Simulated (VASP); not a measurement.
A run of VASP 6.6.1:

INCAR

```
SYSTEM = BeS
  PREC = Accurate
  ENCUT = 520
  EDIFF = 1E-6
  ISMEAR = 0
  SIGMA = 0.1
  LREAL = Auto
  LASPH = .True.
  NELM = 60
  ALGO = Normal
  ISIF = 2
  LWAVE = .False.
  LCHARG = .False.
  GGA = PE
  NBANDS = 46
```

The input KPOINTS:

```
Automatic mesh
0
Gamma
  4 2 6
  0 0 0
```

The input POSCAR:

```
BeS
1.0
    5.7292372344      0.0000000000      0.0000000000
    0.0000000000     11.9520642367      0.0000000000
    0.0000000000      0.0000000000      3.4541896990
Be S
8 8
Direct
    0.8369501713      0.6669326184      0.0000000000
    0.3369501713      0.8330673816      0.0000000000
    0.8389133487      0.9115441617      0.5000000000
    0.3389133487      0.5884558383      0.5000000000
    0.1630498287      0.3330673816      0.0000000000
    0.6630498287      0.1669326184      0.0000000000
    0.1610866513      0.0884558383      0.5000000000
    0.6610866513      0.4115441617      0.5000000000
    0.7083207173      0.8334196266      0.0000000000
    0.2083207173      0.6665803734      0.0000000000
    0.7101969337      0.5878139525      0.5000000000
    0.2101969337      0.9121860475      0.5000000000
    0.2916792827      0.1665803734      0.0000000000
    0.7916792827      0.3334196266      0.0000000000
    0.2898030663      0.4121860475      0.5000000000
    0.7898030663      0.0878139525      0.5000000000
```

Potentials or basis: VASP PAW PBE potentials, release 64 (Be, S).

Launch:

```sh
$ cat potpaw_PBE.64/Be/POTCAR potpaw_PBE.64/S/POTCAR > POTCAR
$ mpirun -np 1 vasp_std > vasp.out
```

Hardware: 1 thread of AMD EPYC 9R14 (Zen 4), on a shared host.

Q: How long does it take, and how much memory?

A: It took 5.4 min on 1 thread of AMD EPYC 9R14 (Zen 4) (shared host), peak memory 0.39 GiB. Counts: scf iterations 15, k points 24.
